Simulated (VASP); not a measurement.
# GaN (P1) in VASP: single point with PBE

Aim: the single point of GaN with PBE.

All numbers are computed with VASP 6.6.1; they aren't measurements. Logs are shortened: lines on timing, memory, paths and dates and some standing lists are left out, and cuts for length are marked.

## 1. The cell of the first run

The typed cell holds 8 atoms: a = 4.507 Å, b = 4.507 Å, c = 4.507 Å, α = 90.00°, β = 90.00°, γ = 90.00°.

## 2. Single point, PBE (atoms moved at random)

Input file INCAR:

```
ALGO = Normal ; EDIFF = 1E-6
ENCUT = 520 ; GGA = PE
ISIF = 2 ; ISMEAR = 0
LASPH = T ; LCHARG = F
LREAL = F ; LWAVE = F
NBANDS = 46 ; NELM = 60
PREC = Accurate ; SIGMA = 0.05
```

Input file KPOINTS:

```
k-points
0
Gamma
  6 6 6
```

Input file POSCAR:

```
GaN
1.0
    4.5070012150      0.0000000000      0.0000000000
    0.0000000000     -4.5070012150      0.0000000000
    0.0000000000      0.0000000000     -4.5070012150
Ga N
4 4
Direct
    0.0841487394      0.4886367952      0.5864962870
    0.5156843515      0.0124595161      0.5212653080
    0.5348458339      0.6050963310     -0.0900432575
    0.0752680386     -0.0006495806     -0.1071606966
    0.6590319541      0.7914470134      0.7378274311
    0.2009835839      0.2384876579      0.6846490802
    0.2325084750      0.6706691978      0.2879696365
    0.6975290234      0.1938530691      0.3789962113
```

Potentials or basis: VASP PAW PBE potentials, release 64 (Ga_d, N).

Run with:

```bash
$ cat potpaw_PBE.64/Ga_d/POTCAR potpaw_PBE.64/N/POTCAR > POTCAR
$ mpirun -np 1 vasp_std > vasp.out
```

OUTCAR:

```text
EDIFF = 1E-6
   ENCUT = 520
   GGA = PE
   ISIF = 2
   ISMEAR = 0
   LASPH = T
   LREAL = F
   NELM = 60
   PREC = Accurate

 ion  position               nearest neighbor table
   1  0.084  0.489  0.586-   6 1.32   7 1.71   3 2.55   4 2.60   4 2.68   2 2.91   3 2.92
   2  0.516  0.012  0.521-   8 1.32   5 1.54   6 1.90   7 2.26   3 2.54   4 2.60   1 2.91
   3  0.535  0.605  0.910-   5 1.27   7 2.20   2 2.54   1 2.55   4 2.73   1 2.92
   4  0.075  0.999  0.893-   6 1.54   5 2.21   2 2.60   1 2.60   1 2.68   3 2.73
   5  0.659  0.791  0.738-   3 1.27   2 1.54   4 2.21
   6  0.201  0.238  0.685-   1 1.32   4 1.54   2 1.90
   7  0.233  0.671  0.288-   1 1.71   3 2.20   2 2.26
   8  0.698  0.194  0.379-   2 1.32

  LATTYP: Found a simple cubic cell.
 ALAT       =     4.5070012150

  Lattice vectors:

 A1 = (   4.5070012150,   0.0000000000,   0.0000000000)
 A2 = (   0.0000000000,  -4.5070012150,   0.0000000000)
 A3 = (   0.0000000000,   0.0000000000,  -4.5070012150)

Analysis of symmetry for initial positions (statically):
=====================================================================
 Subroutine PRICEL returns:
 Original cell was already a primitive cell.

 Routine SETGRP: Setting up the symmetry group for a
 simple cubic supercell.

 Subroutine GETGRP returns: Found  1 space group operations
 (whereof  1 operations were pure point group operations)
 out of a pool of 48 trial point group operations.

The static configuration has the point symmetry C_1 .

Analysis of symmetry for dynamics (positions and initial velocities):
=====================================================================
 Subroutine PRICEL returns:
 Original cell was already a primitive cell.

 Routine SETGRP: Setting up the symmetry group for a
 simple cubic supercell.

 Subroutine GETGRP returns: Found  1 space group operations
 (whereof  1 operations were pure point group operations)
 out of a pool of 48 trial point group operations.

The dynamic configuration has the point symmetry C_1 .

 Subroutine INISYM returns: Found  1 space group operations
 (whereof  1 operations are pure point group operations),
 and found     1 'primitive' translations

----------------------------------------------------------------------------------------

                                     Primitive cell

  volume of cell :      91.5510

  direct lattice vectors                    reciprocal lattice vectors
     4.507001215  0.000000000  0.000000000     0.221877020  0.000000000  0.000000000
     0.000000000 -4.507001215  0.000000000     0.000000000 -0.221877020  0.000000000
     0.000000000  0.000000000 -4.507001215     0.000000000  0.000000000 -0.221877020

  length of vectors
     4.507001215  4.507001215  4.507001215     0.221877020  0.221877020  0.221877020

  position of ions in fractional coordinates (direct lattice)
     0.084148739  0.488636795  0.586496287
     0.515684351  0.012459516  0.521265308
     0.534845834  0.605096331  0.909956743
     0.075268039  0.999350419  0.892839303
     0.659031954  0.791447013  0.737827431
     0.200983584  0.238487658  0.684649080
     0.232508475  0.670669198  0.287969637
     0.697529023  0.193853069  0.378996211

  ion indices of the primitive-cell ions
   primitive index   ion index
                 1           1
                 2           2
                 3           3
                 4           4
                 5           5
                 6           6
                 7           7
                 8           8

----------------------------------------------------------------------------------------

 KPOINTS: k-points

Automatic generation of k-mesh.
 Grid dimensions read from file:
 generate k-points for:    6    6    6

 Generating k-lattice:

  Cartesian coordinates                     Fractional coordinates (reciprocal lattice)
     0.036979503  0.000000000  0.000000000     0.166666667  0.000000000  0.000000000
     0.000000000 -0.036979503  0.000000000     0.000000000  0.166666667  0.000000000
     0.000000000  0.000000000 -0.036979503     0.000000000  0.000000000  0.166666667

  Length of vectors
     0.036979503  0.036979503  0.036979503

  Shift w.r.t. Gamma in fractional coordinates (k-lattice)
     0.000000000  0.000000000  0.000000000

 Subroutine IBZKPT returns following result:
 ===========================================

 Found    112 irreducible k-points:

 Following reciprocal coordinates:
            Coordinates               Weight
  0.000000  0.000000  0.000000      1.000000
  0.166667  0.000000  0.000000      2.000000
  0.000000  0.166667  0.000000      2.000000
  0.000000  0.000000  0.166667      2.000000
  0.333333  0.000000  0.000000      2.000000
  0.000000  0.333333  0.000000      2.000000
[... 16 lines left out ...]
  0.000000 -0.333333  0.166667      2.000000
 -0.166667  0.000000  0.333333      2.000000
 [... further k-points ...]
   k-points           NKPTS =    112   k-points in BZ     NKDIM =    112   number of bands    NBANDS=     46
   number of dos      NEDOS =    301   number of ions     NIONS =      8
   total plane-waves  NPLWV =  46656
   dimension x,y,z NGX =    36 NGY =   36 NGZ =   36
   dimension x,y,z NGXF=    72 NGYF=   72 NGZF=   72
   ions per type =               4   4
   NGX,Y,Z   is equivalent  to a cutoff of  13.28, 13.28, 13.28 a.u.
   NGXF,Y,Z  is equivalent  to a cutoff of  26.56, 26.56, 26.56 a.u.
 SYSTEM =  unknown system
   PREC   = accura    normal or accurate (medium, high low for compatibility)
   ISTART =      0    job   : 0-new  1-cont  2-samecut
   ICHARG =      2    charge: 1-file 2-atom 10-const
   ISPIN  =      1    spin polarized calculation?
   LNONCOLLINEAR =      F non collinear calculations
   LSORBIT =      F    spin-orbit coupling
   LASPH  =      T    aspherical Exc in radial PAW
   ENCUT  =  520.0 eV  38.22 Ry    6.18 a.u.   8.38  8.38  8.38*2*pi/ulx,y,z
   NELM   =     60;   NELMIN=  2; NELMDL= -5     # of ELM steps
   EDIFF  = 0.1E-05   stopping-criterion for ELM
   LREAL  =      F    real-space projection
   EDIFFG = 0.1E-04   stopping-criterion for IOM
   NSW    =      0    number of steps for IOM
   IBRION =     -1    ionic relax: 0-MD 1-quasi-New 2-CG
   NFREE  =      0    steps in history (QN), initial steepest desc. (CG)
   ISIF   =      2    stress and relaxation
   ISYM   =      2    0-nonsym 1-usesym 2-fastsym
   POTIM  = 0.5000    time-step for ionic-motion
   TEBEG  =    0.0;   TEEND  =   0.0 temperature during run
   PSTRESS=    0.0 pullay stress
   NELECT =      72.0000    total number of electrons
   NUPDOWN=      -1.0000    fix difference up-down
   EMIN   =  10.00;   EMAX   =-10.00  energy-range for DOS
   EFERMI =   0.00;   METHOD = LEGACY
   ISMEAR =     0;   SIGMA  =   0.05  broadening in eV -4-tet -1-fermi 0-gaus
   EFERMI_NEDOS =   21; number of points for ismear=-14 and -15
   IALGO  =     38    algorithm
   IMIX   =      4    mixing-type and parameters
     AMIX     =   0.40;   BMIX     =  1.00
     AMIX_MAG =   1.60;   BMIX_MAG =  1.00
  volume/ion in A,a.u.               =      11.44        77.23
  Fermi-wavevector in a.u.,A,eV,Ry     =   1.511117  2.855596 31.068543  2.283473
  Thomas-Fermi vector in A             =   2.621216
   LORBIT       =      0    0 simple, 1 ext, 2 COOP (PROOUT), +10 PAW based schemes
   GGA     = PE    functional components
   LHFCALC =     F    Hartree Fock is set to
   AEXX    =    0.0000 exact exchange contribution
   IVDW    =     0    specifies the selected vdW correction
   LEPSILON=     F    determine dielectric tensor
   LRPA    =     F    only Hartree local field effects (RPA)
 non-spin polarized calculation
 Gauss-broadening in eV      SIGMA  =   0.05
  energy-cutoff  :      520.00
  volume of cell :       91.55
 maximum number of plane-waves:      2517
 NGX is ok and might be reduce to    36
   NGX = 17   NGY = 17   NGZ = 17

 number of electron      72.0000006 magnetization

 Free energy of the ion-electron system (eV)
  ---------------------------------------------------
  ext. energy  EPLUGINS =         0.00000000
  ---------------------------------------------------
  free energy    TOTEN  =       -11.53810651 eV

  energy without entropy =      -11.53486430  energy(sigma->0) =      -11.53648541

 E-fermi :   6.2052     XC(G=0): -11.4802

 val. band max:        6.2031184613   @ k =   0.0000   0.3333   0.1667
 cond. band min:       6.2052960790   @ k =   0.0000   0.1667   0.1667
 fundamental gap:      0.0021776177
 Fermi energy:         6.2051854664

 k-point     1 :       0.0000    0.0000    0.0000
  band No.  band energies     occupation
      1     -15.1247      2.00000
      2     -14.4474      2.00000
      3     -12.1371      2.00000
      4     -11.0029      2.00000
      5     -10.8262      2.00000
      6     -10.7375      2.00000
[... 38 lines left out ...]
     45      14.8619      0.00000
     46      15.8659      0.00000

 k-point     2 :       0.1667    0.0000    0.0000
  band No.  band energies     occupation
      1     -15.1047      2.00000
      2     -14.4551      2.00000
      3     -12.1325      2.00000
      4     -11.0007      2.00000
      5     -10.8387      2.00000
      6     -10.7244      2.00000
[... 38 lines left out ...]
     45      14.8931      0.00000
     46      15.7260      0.00000

 k-point     3 :       0.0000    0.1667    0.0000
  band No.  band energies     occupation
      1     -15.1032      2.00000
      2     -14.4499      2.00000
      3     -12.1324      2.00000
      4     -11.0030      2.00000
      5     -10.8194      2.00000
      6     -10.7276      2.00000
[... 38 lines left out ...]
     45      14.5587      0.00000
     46      15.6957      0.00000

 k-point     4 :       0.0000    0.0000    0.1667
  band No.  band energies     occupation
      1     -15.1157      2.00000
      2     -14.4446      2.00000
      3     -12.1358      2.00000
      4     -11.0035      2.00000
      5     -10.8208      2.00000
      6     -10.7219      2.00000
[... 920 lines left out ...]
     45      14.8732      0.00000
     46      15.1227      0.00000

 k-point    23 :       0.0000   -0.3333    0.1667
  band No.  band energies     occupation
      1     -15.0512      2.00000
      2     -14.4536      2.00000
      3     -12.1220      2.00000
      4     -11.0040      2.00000
      5     -10.7990      2.00000
      6     -10.6868      2.00000
[... 38 lines left out ...]
     45      14.4974      0.00000
     46      15.3999      0.00000

 k-point    24 :      -0.1667    0.0000    0.3333
  band No.  band energies     occupation
      1     -15.0799      2.00000
      2     -14.4462      2.00000
      3     -12.1284      2.00000
      4     -11.0022      2.00000
      5     -10.8214      2.00000
      6     -10.6740      2.00000
[... 38 lines left out ...]
     45      14.7456      0.00000
     46      15.3738      0.00000

 [... further k-points ...]
[... 5 lines left out ...]
  --------------------------------------------------------------------------------------
  -------------------------------------------------------------------------------------
  Total       59.4145861    117.2155456     62.9262072    -20.0585071    -78.6441833     27.8125732
  in kB     1039.7780218   2051.3169591   1101.2327363   -351.0315602  -1376.3033398    486.7306878
  external PRESSURE =    1397.4425724 kB  Pullay stress =       0.0000000 kB

 VOLUME and BASIS-vectors are now :
 -----------------------------------------------------------------------------
  energy-cutoff  :      520.00
  volume of cell :       91.55
      direct lattice vectors                 reciprocal lattice vectors
     4.507001215  0.000000000  0.000000000     0.221877020  0.000000000  0.000000000
     0.000000000 -4.507001215  0.000000000     0.000000000 -0.221877020  0.000000000
     0.000000000  0.000000000 -4.507001215     0.000000000  0.000000000 -0.221877020

 POSITION                                       TOTAL-FORCE (eV/Angst)
 -----------------------------------------------------------------------------------
      0.37926     -2.20229     -2.64334       -19.572382    -32.078442     15.244507
      2.32419     -0.05616     -2.34934       -27.593469     16.476585     -7.200340
      2.41055     -2.72717     -4.10118       -22.622703     35.932277    -36.116300
      0.33923     -4.50407     -4.02403        -6.589698      9.310508    -10.949373
      2.97026     -3.56705     -3.32539        29.127613    -24.302360     21.056317
      0.90583     -1.07486     -3.08571        19.213460     25.782615    -10.134315
      1.04792     -3.02271     -1.29788         1.938498     -4.162351      5.518787
      3.14376     -0.87370     -1.70814        26.098681    -26.958830     22.580717
 -----------------------------------------------------------------------------------
    total drift:                               -0.000671      0.001455      0.001395

  FREE ENERGIE OF THE ION-ELECTRON SYSTEM (eV)
  ---------------------------------------------------
  free  energy   TOTEN  =       -11.5381065150 eV

  energy  without entropy=      -11.5348643001  energy(sigma->0) =      -11.53648541
```

It took 9.6 min on 1 thread of Intel Xeon 6975P-C, shared host; peak memory 0.44 GiB.

Results:

```
Free energy            : -11.5381 eV
Pressure               : 139.7 GPa
Largest force          : 55.743 eV/Å
Band gap on the k mesh : zero (band 36 reaches 6.29 eV, above the bottom of band 37 at 6.01 eV)
```

Forces on the atoms (eV/Å):
```
Ga  -19.572 -32.078  15.245
Ga  -27.593  16.477  -7.200
Ga  -22.623  35.932 -36.116
Ga   -6.590   9.311 -10.949
N    29.128 -24.302  21.056
N    19.213  25.783 -10.134
N     1.938  -4.162   5.519
N    26.099 -26.959  22.581
```

Levels at points of the mesh, in eV from the Fermi level:
| k point | band 34 | band 35 | band 36 | band 37 | band 38 | band 39 |
| --- | --- | --- | --- | --- | --- | --- |
| (0.00, 0.00, 0.00) | -1.54 | -1.21 | -0.49 | 0.04 | 0.99 | 2.07 |
| (0.50, 0.00, 0.00) | -1.52 | -0.92 | -0.33 | 0.55 | 1.51 | 2.57 |
| (0.00, 0.50, 0.00) | -1.36 | -0.72 | -0.41 | 0.41 | 2.24 | 3.48 |
| (0.00, 0.00, 0.50) | -2.12 | -0.93 | -0.21 | 0.96 | 2.88 | 3.17 |
| (0.50, 0.50, 0.00) | -1.70 | -0.54 | -0.21 | 1.46 | 2.63 | 2.87 |
| (0.00, 0.50, 0.50) | -1.49 | -0.69 | -0.14 | 0.92 | 1.94 | 3.39 |
| (0.50, 0.00, 0.50) | -1.18 | -0.79 | -0.35 | 1.72 | 2.45 | 2.73 |
| (0.50, 0.50, 0.50) | -0.79 | -0.45 | 0.03 | 1.02 | 1.53 | 2.70 |

Caveat: the cell differs from its parent crystal (atoms moved at random); forces of over 1 eV/Å act on the atoms, so gaps and moduli don't describe the material at rest.
